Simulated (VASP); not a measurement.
# Ga2SnSe4 (Fd-3m) in VASP: single point with PBE

Aim: the single point of Ga2SnSe4 with PBE.

Program: VASP 6.6.1. These are calculated values, not measurements. Logs are shortened: lines on timing, memory, paths and dates and some standing lists are left out, and cuts for length are marked.

### 1 The cell of the first run

Symmetry: Fd-3m, No. 227, cubic system. Conventional cell: a = 11.415 Å, b = 11.415 Å, c = 11.415 Å, α = 90.00°, β = 90.00°, γ = 90.00°. Within 3.6 Å of Ga (site symmetry -3m) lie 6 Se at 2.69 Å. Sn (site symmetry -43m) has 4 Se at 2.77 Å within 3.6 Å. Within 3.6 Å of Se (site symmetry 3m) lie 3 Ga at 2.69 Å and 1 Sn at 2.77 Å and 3 Se at 3.55 Å.

### 2 Single point, PBE

Input file INCAR:

```
SYSTEM = Ga2SnSe4
  PREC = Accurate
  ENCUT = 500
  EDIFF = 1E-6
  ISMEAR = 0
  SIGMA = 0.15
  LREAL = .False.
  LASPH = .True.
  NELM = 120
  ALGO = Normal
  ISIF = 2
  LWAVE = .False.
  LCHARG = .False.
  GGA = PE
  NBANDS = 77
  GGA_COMPAT = .False.
```

Input file KPOINTS:

```
regular mesh
0
Gamma
  2 2 2
  0 0 0
```

Input file POSCAR:

```
Ga2SnSe4
1.0
    0.0000000000      5.7074017451      5.7074017451
    5.7074017451      0.0000000000      5.7074017451
    5.7074017451      5.7074017451      0.0000000000
Ga Sn Se
4 2 8
Direct
    0.6250000000      0.1250000000      0.1250000000
    0.1250000000      0.1250000000      0.1250000000
    0.1250000000      0.6250000000      0.1250000000
    0.1250000000      0.1250000000      0.6250000000
    0.5000000000      0.5000000000      0.5000000000
    0.7500000000      0.7500000000      0.7500000000
    0.9200266409      0.3599911197      0.3599911197
    0.3599911197      0.9200266409      0.3599911197
    0.3599911197      0.3599911197      0.9200266409
    0.3599911197      0.3599911197      0.3599911197
    0.8900088803      0.8900088803      0.3299733591
    0.8900088803      0.3299733591      0.8900088803
    0.3299733591      0.8900088803      0.8900088803
    0.8900088803      0.8900088803      0.8900088803
```

Potentials or basis: VASP PAW PBE potentials, release 64 (Ga_d, Sn_d, Se).

Command:

```
$ cat potpaw_PBE.64/Ga_d/POTCAR potpaw_PBE.64/Sn_d/POTCAR potpaw_PBE.64/Se/POTCAR > POTCAR
$ mpirun -np 1 vasp_std > vasp.out
```

OUTCAR:

```text
SYSTEM = Ga2SnSe4
   PREC = Accurate
   ENCUT = 500
   EDIFF = 1E-6
   ISMEAR = 0
   LREAL = .False.
   LASPH = .True.
   NELM = 120
   ISIF = 2
   GGA = PE

 ion  position               nearest neighbor table
   1  0.625  0.125  0.125-  10 2.69  14 2.69   8 2.69  11 2.69  12 2.69   9 2.69
   2  0.125  0.125  0.125-   7 2.69   8 2.69   9 2.69  11 2.69  12 2.69  13 2.69
   3  0.125  0.625  0.125-  10 2.69  14 2.69   7 2.69  11 2.69  13 2.69   9 2.69
   4  0.125  0.125  0.625-  10 2.69  14 2.69   7 2.69  12 2.69  13 2.69   8 2.69
   5  0.500  0.500  0.500-   7 2.77   8 2.77   9 2.77  10 2.77
   6  0.750  0.750  0.750-  11 2.77  12 2.77  13 2.77  14 2.77
   7  0.920  0.360  0.360-   2 2.69   3 2.69   4 2.69   5 2.77
   8  0.360  0.920  0.360-   2 2.69   1 2.69   4 2.69   5 2.77
   9  0.360  0.360  0.920-   2 2.69   1 2.69   3 2.69   5 2.77
  10  0.360  0.360  0.360-   1 2.69   3 2.69   4 2.69   5 2.77
  11  0.890  0.890  0.330-   2 2.69   1 2.69   3 2.69   6 2.77
  12  0.890  0.330  0.890-   2 2.69   1 2.69   4 2.69   6 2.77
  13  0.330  0.890  0.890-   2 2.69   3 2.69   4 2.69   6 2.77
  14  0.890  0.890  0.890-   1 2.69   3 2.69   4 2.69   6 2.77

  LATTYP: Found a face centered cubic cell.
 ALAT       =    11.4148034902

  Lattice vectors:

 A1 = (   0.0000000000,   5.7074017451,   5.7074017451)
 A2 = (   5.7074017451,   0.0000000000,   5.7074017451)
 A3 = (   5.7074017451,   5.7074017451,   0.0000000000)

Analysis of symmetry for initial positions (statically):
=====================================================================
 Subroutine PRICEL returns:
 Original cell was already a primitive cell.

 Routine SETGRP: Setting up the symmetry group for a
 face centered cubic supercell.

 Subroutine GETGRP returns: Found 48 space group operations
 (whereof 24 operations were pure point group operations)
 out of a pool of 48 trial point group operations.

The static configuration has the point symmetry T_d .
 The point group associated with its full space group is O_h .

Analysis of symmetry for dynamics (positions and initial velocities):
=====================================================================
 Subroutine PRICEL returns:
 Original cell was already a primitive cell.

 Routine SETGRP: Setting up the symmetry group for a
 face centered cubic supercell.

 Subroutine GETGRP returns: Found 48 space group operations
 (whereof 24 operations were pure point group operations)
 out of a pool of 48 trial point group operations.

The dynamic configuration has the point symmetry T_d .
 The point group associated with its full space group is O_h .

[... 117 lines left out ...]
   IALGO  =     38    algorithm
   IMIX   =      4    mixing-type and parameters
     AMIX     =   0.40;   BMIX     =  1.00
     AMIX_MAG =   1.60;   BMIX_MAG =  1.00
  volume/ion in A,a.u.               =      26.56       179.23
  Fermi-wavevector in a.u.,A,eV,Ry     =   1.147351  2.168179 17.910911  1.316415
  Thomas-Fermi vector in A             =   2.284031
   LORBIT       =      0    0 simple, 1 ext, 2 COOP (PROOUT), +10 PAW based schemes
   GGA     = PE    functional components
   LHFCALC =     F    Hartree Fock is set to
   AEXX    =    0.0000 exact exchange contribution
   IVDW    =     0    specifies the selected vdW correction
   LEPSILON=     F    determine dielectric tensor
   LRPA    =     F    only Hartree local field effects (RPA)
 non-spin polarized calculation
 Gauss-broadening in eV      SIGMA  =   0.15
  energy-cutoff  :      500.00
  volume of cell :      371.83
 maximum number of plane-waves:      9438
 NGX is ok and might be reduce to    60

 number of electron     127.9999919 magnetization

 Free energy of the ion-electron system (eV)
  ---------------------------------------------------
  ext. energy  EPLUGINS =         0.00000000
  ---------------------------------------------------
  free energy    TOTEN  =       -52.08807238 eV

  energy without entropy =      -52.01882738  energy(sigma->0) =      -52.05344988

 E-fermi :   4.1236     XC(G=0):  -9.1278

 val. band max:        3.9941528152   @ k =   0.0000   0.0000   0.0000
 cond. band min:       4.1683640820   @ k =   0.5000   0.5000   0.0000
 fundamental gap:      0.1742112668
 Fermi energy:         4.1235751777

 k-point     1 :       0.0000    0.0000    0.0000
  band No.  band energies     occupation
      1     -17.8987      2.00000
      2     -17.8987      2.00000
      3     -17.8987      2.00000
      4     -17.8979      2.00000
      5     -17.8979      2.00000
      6     -17.8979      2.00000
[... 226 lines left out ...]
     75       7.5691      0.00000
     76       7.5692      0.00000
 [bands above 76 left out]

------------------------ aborting loop because EDIFF is reached ----------------------------------------

  FORCE on cell =-STRESS in cart. coord.  units (eV):
  Direction    XX          YY          ZZ          XY          YZ          ZX
  --------------------------------------------------------------------------------------
  -------------------------------------------------------------------------------------
  Total       -0.5475220     -0.5475220     -0.5475220      0.0000000     -0.0000000      0.0000000
  in kB       -2.3592113     -2.3592113     -2.3592113      0.0000000     -0.0000000      0.0000000
  external PRESSURE =      -2.3592113 kB  Pullay stress =       0.0000000 kB

 VOLUME and BASIS-vectors are now :
 -----------------------------------------------------------------------------
  energy-cutoff  :      500.00
  volume of cell :      371.83
      direct lattice vectors                 reciprocal lattice vectors
     0.000000000  5.707401745  5.707401745    -0.087605538  0.087605538  0.087605538
     5.707401745  0.000000000  5.707401745     0.087605538 -0.087605538  0.087605538
     5.707401745  5.707401745  0.000000000     0.087605538  0.087605538 -0.087605538

 POSITION                                       TOTAL-FORCE (eV/Angst)
 -----------------------------------------------------------------------------------
      1.42685      4.28055      4.28055        -0.000000     -0.000000     -0.000000
      1.42685      1.42685      1.42685        -0.000000     -0.000000     -0.000000
      4.28055      1.42685      4.28055        -0.000000     -0.000000     -0.000000
      4.28055      4.28055      1.42685        -0.000000     -0.000000     -0.000000
      5.70740      5.70740      5.70740        -0.000000     -0.000000     -0.000000
      8.56110      8.56110      8.56110        -0.000000     -0.000000     -0.000000
      4.10923      7.30558      7.30558        -0.023856      0.023856      0.023856
      7.30558      4.10923      7.30558         0.023856     -0.023856      0.023856
      7.30558      7.30558      4.10923         0.023856      0.023856     -0.023856
      4.10923      4.10923      4.10923        -0.023856     -0.023856     -0.023856
      6.96293      6.96293     10.15928        -0.023856     -0.023856      0.023856
      6.96293     10.15928      6.96293        -0.023856      0.023856     -0.023856
     10.15928      6.96293      6.96293         0.023856     -0.023856     -0.023856
     10.15928     10.15928     10.15928         0.023856      0.023856      0.023856
 -----------------------------------------------------------------------------------
    total drift:                                0.000000      0.000000     -0.000000

  FREE ENERGIE OF THE ION-ELECTRON SYSTEM (eV)
  ---------------------------------------------------
  free  energy   TOTEN  =       -52.0880723811 eV

  energy  without entropy=      -52.0188273797  energy(sigma->0) =      -52.05344988
```

stdout:

```text
POSCAR found type information on POSCAR GaSnSe
 POSCAR found :  3 types and      14 ions
 scaLAPACK will be used
 LDA part: xc-table for (Slater+PW92), standard interpolation
 POSCAR, INCAR and KPOINTS ok, starting setup
 FFT: planning ... GRIDC
 FFT: planning ... GRID_SOFT
 FFT: planning ... GRID
 WAVECAR not read
 entering main loop
```

Run time: 2.4 min. Hardware: 1 thread of Intel Xeon (Emerald Rapids), shared host; peak memory 0.52 GiB.

Results:

```
Free energy            : -52.0881 eV
Pressure               : -0.2 GPa
Largest force          : 0.041 eV/Å
Band gap on the k mesh : zero (bands 64 and 65 overlap by 0.75 eV)
```

Forces on the atoms (eV/Å):
```
Ga   0.000  0.000  0.000
Ga   0.000  0.000  0.000
Ga   0.000  0.000  0.000
Ga   0.000  0.000  0.000
Sn   0.000  0.000  0.000
Sn   0.000  0.000  0.000
Se  -0.024  0.024  0.024
Se   0.024 -0.024  0.024
Se   0.024  0.024 -0.024
Se  -0.024 -0.024 -0.024
Se  -0.024 -0.024  0.024
Se  -0.024  0.024 -0.024
Se   0.024 -0.024 -0.024
Se   0.024  0.024  0.024
```

Caveat: the k points lie up to 0.48 Å⁻¹ apart, too coarse for converged energies and pressures of a metal; spin-orbit coupling is left out, which moves the levels of the heavy elements.

The gap in the log of VASP goes by the Fermi energy; the results here count the filled bands.